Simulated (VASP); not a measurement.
Crystal: CrGe4Mo.

```xyz
6
Lattice="3.2902 0.0000 0.0000 0.0000 3.2902 0.0000 0.0000 0.0000 8.1701" Properties=species:S:1:pos:R:3 pbc="T T T"
Cr    0.0000    0.0000    0.0000
Ge    0.0000    0.0000    5.4422
Ge    1.6451    1.6451    1.2768
Ge    0.0000    0.0000    2.7278
Ge    1.6451    1.6451    6.8932
Mo    1.6451    1.6451    4.0850
```

Base run:

| Item | Value |
| --- | --- |
| Program | VASP 6.6.1 |
| Functional | RPBE |
| Potentials or basis | VASP PAW PBE potentials, release 64 (Cr_pv, Ge_d, Mo_sv) |
| Cutoff | 500 eV |
| k mesh | 12 × 12 × 6 |
| Occupations | gaussian, width 0.1 eV |
| Spin | no spin polarisation |

Its results: band gap on the k mesh zero (bands 41 and 42 overlap by 0.72 eV); pressure 3.0 GPa; largest force 0.041 eV/Å.

Problem. The run is repeated on the same cell with these changes: functional from RPBE to PBE. What comes out?

Solution. Band gap on the k mesh zero (bands 41 and 42 overlap by 0.74 eV); pressure -0.1 GPa; largest force 0.015 eV/Å.

PBE binds more tightly than RPBE, so the same cell stands under less pressure.

Caveats: the run has no spin polarisation; the PAW data sets were made with another functional, which shifts forces and pressure a little (at least some runs).

Wall time of the runs with 6 atoms in the input: PBE single point, 9 min; RPBE single point, 10 min. They ran on one MPI rank of virtual AMD Turin. Launch command: `mpirun -np 1 vasp_std > vasp.out`. The times give a sense of scale, and aren't a controlled comparison. The hosts were shared with other jobs, which can slow a run.
